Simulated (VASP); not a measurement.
# NdBi2S3 (R-3m) in VASP: single point with PBE

Aim: the single point of NdBi2S3 with PBE.

Everything below comes from runs of VASP 6.6.1. Logs are shortened: lines on timing, memory, paths and dates and some standing lists are left out, and cuts for length are marked.

## (1) The cell of the first run

The structure is trigonal, space group R-3m (No. 166). Conventional cell: a = 5.074 Å, b = 5.074 Å, c = 27.143 Å, α = 90.00°, β = 90.00°, γ = 120.00°. Within 4.1 Å of Nd (site symmetry -3m) lie 6 S at 3.08 Å and 6 Bi at 3.53 Å. Within 3.6 Å of Bi (site symmetry 3m) lie 5 S at 2.55 to 3.10 Å and 3 Nd at 3.53 Å. Within 3.9 Å of S (site symmetry 3m) lie 4 Bi at 2.93 to 3.10 Å and 3 Nd at 3.08 Å and 3 S at 3.49 Å. Within 3.4 Å of S (site symmetry -3m) lie 2 Bi at 2.55 Å.

The cell was built from a structure type or drawn by symmetry, and may not be a known phase.

## (2) Single point, PBE

The input, INCAR:

```
SYSTEM = NdBi2S3
PREC = Accurate
ENCUT = 500
EDIFF = 1E-6
ISMEAR = 0
SIGMA = 0.2
LREAL = .FALSE.
LASPH = .TRUE.
NELM = 200
ALGO = Normal
ISIF = 2
LWAVE = .FALSE.
LCHARG = .TRUE.
GGA = PE
LELF = .TRUE.
LVHAR = .TRUE.
NBANDS = 38
GGA_COMPAT = .FALSE.
LMAXMIX = 6
```

The input, KPOINTS:

```
Automatic mesh
0
G
  4 4 4
  0 0 0
```

The input, POSCAR:

```
NdBi2S3
1.0
    2.5367577336      1.4645977603      9.0476697911
   -2.5367577336      1.4645977603      9.0476697911
    0.0000000000     -2.9291955207      9.0476697911
Nd Bi S
1 2 3
Direct
    0.5000000000      0.5000000000      0.5000000000
    0.0938142785      0.0938142785      0.0938142785
    0.9061857215      0.9061857215      0.9061857215
    0.7982604903      0.7982604903      0.7982604903
    0.2017395097      0.2017395097      0.2017395097
    0.0000000000      0.0000000000      0.0000000000
```

Potentials or basis: VASP PAW PBE potentials, release 64 (Nd_3, Bi_d, S), 4f in core.

Started as:

```
cat potpaw_PBE.64/Nd_3/POTCAR potpaw_PBE.64/Bi_d/POTCAR potpaw_PBE.64/S/POTCAR > POTCAR
mpirun -np 1 vasp_std > vasp.out
```

OUTCAR:

```text
SYSTEM = NdBi2S3
   PREC = Accurate
   ENCUT = 500
   EDIFF = 1E-6
   ISMEAR = 0
   LREAL = .FALSE.
   LASPH = .TRUE.
   NELM = 200
   ISIF = 2
   GGA = PE

 ion  position               nearest neighbor table
   1  0.500  0.500  0.500-   5 3.08   4 3.08   5 3.08   5 3.08   4 3.08   4 3.08   3 3.53   2 3.53
                             3 3.53   2 3.53   3 3.53   2 3.53
   2  0.094  0.094  0.094-   6 2.55   5 2.93   4 3.10   4 3.10   4 3.10   1 3.53   1 3.53   1 3.53

   3  0.906  0.906  0.906-   6 2.55   4 2.93   5 3.10   5 3.10   5 3.10   1 3.53   1 3.53   1 3.53

   4  0.798  0.798  0.798-   3 2.93   1 3.08   1 3.08   1 3.08   2 3.10   2 3.10   2 3.10
   5  0.202  0.202  0.202-   2 2.93   1 3.08   1 3.08   1 3.08   3 3.10   3 3.10   3 3.10
   6  0.000  0.000  0.000-   2 2.55   3 2.55

  LATTYP: Found a trigonal (rhomboedric) cell.
 ALAT       =     9.5100218216
 COS(alpha) =     0.8576934288

  Lattice vectors:

 A1 = (   2.5367577336,   1.4645977603,   9.0476697911)
 A2 = (  -2.5367577336,   1.4645977603,   9.0476697911)
 A3 = (   0.0000000000,  -2.9291955207,   9.0476697911)

Analysis of symmetry for initial positions (statically):
=====================================================================
 Subroutine PRICEL returns:
 Original cell was already a primitive cell.

 Routine SETGRP: Setting up the symmetry group for a
 trigonal (rhombohedral) supercell.

 Subroutine GETGRP returns: Found 12 space group operations
 (whereof 12 operations were pure point group operations)
 out of a pool of 12 trial point group operations.

The static configuration has the point symmetry D_3d.

Analysis of symmetry for dynamics (positions and initial velocities):
=====================================================================
 Subroutine PRICEL returns:
 Original cell was already a primitive cell.

 Routine SETGRP: Setting up the symmetry group for a
 trigonal (rhombohedral) supercell.

 Subroutine GETGRP returns: Found 12 space group operations
 (whereof 12 operations were pure point group operations)
 out of a pool of 12 trial point group operations.

The dynamic configuration has the point symmetry D_3d.

 Subroutine INISYM returns: Found 12 space group operations
 (whereof 12 operations are pure point group operations),
 and found     1 'primitive' translations

----------------------------------------------------------------------------------------

                                     Primitive cell

  volume of cell :     201.6905

  direct lattice vectors                    reciprocal lattice vectors
     2.536757734  1.464597760  9.047669791     0.197101991  0.113796888  0.036841899
    -2.536757734  1.464597760  9.047669791    -0.197101991  0.113796888  0.036841899
     0.000000000 -2.929195521  9.047669791     0.000000000 -0.227593775  0.036841899

  length of vectors
     9.510021822  9.510021822  9.510021822     0.230556397  0.230556397  0.230556397

  position of ions in fractional coordinates (direct lattice)
     0.500000000  0.500000000  0.500000000
     0.093814278  0.093814278  0.093814278
     0.906185722  0.906185722  0.906185722
     0.798260490  0.798260490  0.798260490
     0.201739510  0.201739510  0.201739510
     0.000000000  0.000000000  0.000000000

  ion indices of the primitive-cell ions
   primitive index   ion index
                 1           1
                 2           2
                 3           3
                 4           4
                 5           5
                 6           6

----------------------------------------------------------------------------------------

 KPOINTS: Automatic mesh

Automatic generation of k-mesh.
 Grid dimensions read from file:
 generate k-points for:    4    4    4

 Generating k-lattice:

  Cartesian coordinates                     Fractional coordinates (reciprocal lattice)
     0.049275498  0.028449222  0.009210475     0.250000000  0.000000000  0.000000000
    -0.049275498  0.028449222  0.009210475     0.000000000  0.250000000  0.000000000
     0.000000000 -0.056898444  0.009210475     0.000000000  0.000000000  0.250000000

  Length of vectors
     0.057639099  0.057639099  0.057639099

  Shift w.r.t. Gamma in fractional coordinates (k-lattice)
     0.000000000  0.000000000  0.000000000

 Subroutine IBZKPT returns following result:
 ===========================================

 Found     13 irreducible k-points:

 Following reciprocal coordinates:
            Coordinates               Weight
  0.000000  0.000000  0.000000      1.000000
  0.250000  0.000000  0.000000      6.000000
  0.500000  0.000000  0.000000      3.000000
  0.250000  0.250000  0.000000      6.000000
  0.500000  0.250000  0.000000     12.000000
 -0.250000  0.250000  0.000000      6.000000
  0.500000  0.500000  0.000000      3.000000
  0.250000  0.250000  0.250000      2.000000
  0.500000  0.250000  0.250000      6.000000
 -0.250000  0.250000  0.250000      6.000000
  0.500000  0.500000  0.250000      6.000000
 -0.250000  0.500000  0.250000      6.000000
  0.500000  0.500000  0.500000      1.000000
   k-points           NKPTS =     13   k-points in BZ     NKDIM =     13   number of bands    NBANDS=     38
   number of dos      NEDOS =    301   number of ions     NIONS =      6
   total plane-waves  NPLWV = 343000
   dimension x,y,z NGX =    70 NGY =   70 NGZ =   70
   dimension x,y,z NGXF=   140 NGYF=  140 NGZF=  140
   ions per type =               1   2   3
   NGX,Y,Z   is equivalent  to a cutoff of  12.24, 12.24, 12.24 a.u.
   NGXF,Y,Z  is equivalent  to a cutoff of  24.47, 24.47, 24.47 a.u.
 SYSTEM =  NdBi2S3
   PREC   = accura    normal or accurate (medium, high low for compatibility)
   ISTART =      0    job   : 0-new  1-cont  2-samecut
   ICHARG =      2    charge: 1-file 2-atom 10-const
   ISPIN  =      1    spin polarized calculation?
   LNONCOLLINEAR =      F non collinear calculations
   LSORBIT =      F    spin-orbit coupling
   LASPH  =      T    aspherical Exc in radial PAW
   ENCUT  =  500.0 eV  36.75 Ry    6.06 a.u.  17.34 17.34 17.34*2*pi/ulx,y,z
   NELM   =    200;   NELMIN=  2; NELMDL= -5     # of ELM steps
   EDIFF  = 0.1E-05   stopping-criterion for ELM
   LREAL  =      F    real-space projection
   EDIFFG = 0.1E-04   stopping-criterion for IOM
   NSW    =      0    number of steps for IOM
   IBRION =     -1    ionic relax: 0-MD 1-quasi-New 2-CG
   NFREE  =      0    steps in history (QN), initial steepest desc. (CG)
   ISIF   =      2    stress and relaxation
   ISYM   =      2    0-nonsym 1-usesym 2-fastsym
   POTIM  = 0.5000    time-step for ionic-motion
   TEBEG  =    0.0;   TEEND  =   0.0 temperature during run
   PSTRESS=    0.0 pullay stress
   NELECT =      59.0000    total number of electrons
   NUPDOWN=      -1.0000    fix difference up-down
   EMIN   =  10.00;   EMAX   =-10.00  energy-range for DOS
   EFERMI =   0.00;   METHOD = LEGACY
   ISMEAR =     0;   SIGMA  =   0.20  broadening in eV -4-tet -1-fermi 0-gaus
   EFERMI_NEDOS =   21; number of points for ismear=-14 and -15
   IALGO  =     38    algorithm
   IMIX   =      4    mixing-type and parameters
     AMIX     =   0.40;   BMIX     =  1.00
     AMIX_MAG =   1.60;   BMIX_MAG =  1.00
  volume/ion in A,a.u.               =      33.62       226.85
  Fermi-wavevector in a.u.,A,eV,Ry     =   1.086752  2.053663 16.068883  1.181030
  Thomas-Fermi vector in A             =   2.222896
   LORBIT       =      0    0 simple, 1 ext, 2 COOP (PROOUT), +10 PAW based schemes
   GGA     = PE    functional components
   LHFCALC =     F    Hartree Fock is set to
   AEXX    =    0.0000 exact exchange contribution
   IVDW    =     0    specifies the selected vdW correction
   LEPSILON=     F    determine dielectric tensor
   LRPA    =     F    only Hartree local field effects (RPA)
 non-spin polarized calculation
 Gauss-broadening in eV      SIGMA  =   0.20
  energy-cutoff  :      500.00
  volume of cell :      201.69
 maximum number of plane-waves:      5163
 NGX is ok and might be reduce to    70
   NGX = 35   NGY = 35   NGZ = 35

 number of electron      59.0000006 magnetization

 Free energy of the ion-electron system (eV)
  ---------------------------------------------------
  ext. energy  EPLUGINS =         0.00000000
  ---------------------------------------------------
  free energy    TOTEN  =       -27.02245906 eV

  energy without entropy =      -26.96832008  energy(sigma->0) =      -26.99538957

 E-fermi :   3.3857     XC(G=0):  -8.2958

 val. band max:        3.3719163753   @ k =  -0.2500   0.2500   0.2500
 cond. band min:       3.5611280252   @ k =   0.5000   0.5000   0.0000
 fundamental gap:      0.1892116499
 Fermi energy:         3.3857131870

 k-point     1 :       0.0000    0.0000    0.0000
  band No.  band energies     occupation
      1     -35.0708      2.00000
      2     -19.7490      2.00000
      3     -19.7400      2.00000
      4     -19.7082      2.00000
      5     -19.7082      2.00000
      6     -19.7040      2.00000
[... 30 lines left out ...]
     37       6.8449      0.00000
     38       7.4946      0.00000

 k-point     2 :       0.2500    0.0000    0.0000
  band No.  band energies     occupation
      1     -35.0701      2.00000
      2     -19.7485      2.00000
      3     -19.7388      2.00000
      4     -19.7070      2.00000
      5     -19.7064      2.00000
      6     -19.7053      2.00000
[... 30 lines left out ...]
     37       7.2992      0.00000
     38       7.6286      0.00000

 k-point     3 :       0.5000    0.0000    0.0000
  band No.  band energies     occupation
      1     -35.0693      2.00000
      2     -19.7481      2.00000
      3     -19.7377      2.00000
      4     -19.7069      2.00000
      5     -19.7062      2.00000
      6     -19.7041      2.00000
[... 30 lines left out ...]
     37       6.8698      0.00000
[... 330 lines left out ...]
 k-point    12 :      -0.2500    0.5000    0.2500
  band No.  band energies     occupation
      1     -35.0693      2.00000
      2     -19.7487      2.00000
      3     -19.7370      2.00000
      4     -19.7068      2.00000
      5     -19.7051      2.00000
      6     -19.7041      2.00000
[... 30 lines left out ...]
     37       7.1737      0.00000
     38       7.3445      0.00000

 k-point    13 :       0.5000    0.5000    0.5000
  band No.  band energies     occupation
      1     -35.0708      2.00000
      2     -19.7509      2.00000
      3     -19.7379      2.00000
      4     -19.7080      2.00000
      5     -19.7080      2.00000
      6     -19.7042      2.00000
[... 30 lines left out ...]
     37       7.3915      0.00000
     38       8.0244      0.00000

------------------------ aborting loop because EDIFF is reached ----------------------------------------

  FORCE on cell =-STRESS in cart. coord.  units (eV):
  Direction    XX          YY          ZZ          XY          YZ          ZX
  --------------------------------------------------------------------------------------
  -------------------------------------------------------------------------------------
  Total       -0.1856760     -0.1856760     -0.0517597      0.0000000      0.0000000      0.0000000
  in kB       -1.4749626     -1.4749626     -0.4111659      0.0000000      0.0000000      0.0000000
  external PRESSURE =      -1.1203637 kB  Pullay stress =       0.0000000 kB

 VOLUME and BASIS-vectors are now :
 -----------------------------------------------------------------------------
  energy-cutoff  :      500.00
  volume of cell :      201.69
      direct lattice vectors                 reciprocal lattice vectors
     2.536757734  1.464597760  9.047669791     0.197101991  0.113796888  0.036841899
    -2.536757734  1.464597760  9.047669791    -0.197101991  0.113796888  0.036841899
     0.000000000 -2.929195521  9.047669791     0.000000000 -0.227593775  0.036841899

 POSITION                                       TOTAL-FORCE (eV/Angst)
 -----------------------------------------------------------------------------------
      0.00000     -0.00000     13.57150         0.000000     -0.000000     -0.000000
      0.00000     -0.00000      2.54640         0.000000      0.000000     -0.056814
      0.00000     -0.00000     24.59661         0.000000     -0.000000      0.056814
      0.00000     -0.00000     21.66719         0.000000      0.000000     -0.014672
      0.00000     -0.00000      5.47582         0.000000     -0.000000      0.014672
      0.00000      0.00000      0.00000         0.000000     -0.000000     -0.000000
 -----------------------------------------------------------------------------------
    total drift:                                0.000000     -0.000000      0.000000

  FREE ENERGIE OF THE ION-ELECTRON SYSTEM (eV)
  ---------------------------------------------------
  free  energy   TOTEN  =       -27.0224590563 eV

  energy  without entropy=      -26.9683200813  energy(sigma->0) =      -26.99538957
```

It took 6.4 min on 1 thread of Intel Xeon Platinum 8488C (Sapphire Rapids), shared host; peak memory 0.67 GiB.

Results:

| Quantity | Value |
| --- | --- |
| Free energy | -27.0225 eV |
| Pressure | -0.1 GPa |
| Largest force | 0.057 eV/Å |
| Band gap on the k mesh | zero (an odd number of electrons rules out a gap without spin polarisation) |

Forces in eV/Å, atoms in the order of the input:
```
Nd   0.000  0.000  0.000
Bi   0.000  0.000 -0.057
Bi   0.000  0.000  0.057
S    0.000  0.000 -0.015
S    0.000  0.000  0.015
S    0.000  0.000  0.000
```

Caveat: the k points lie up to 0.36 Å⁻¹ apart, too coarse for converged energies and pressures of a metal; spin-orbit coupling is left out, which moves the levels of the heavy elements; the 4f electrons are frozen in the core, so they carry no moment and show no levels; the run has no spin polarisation.
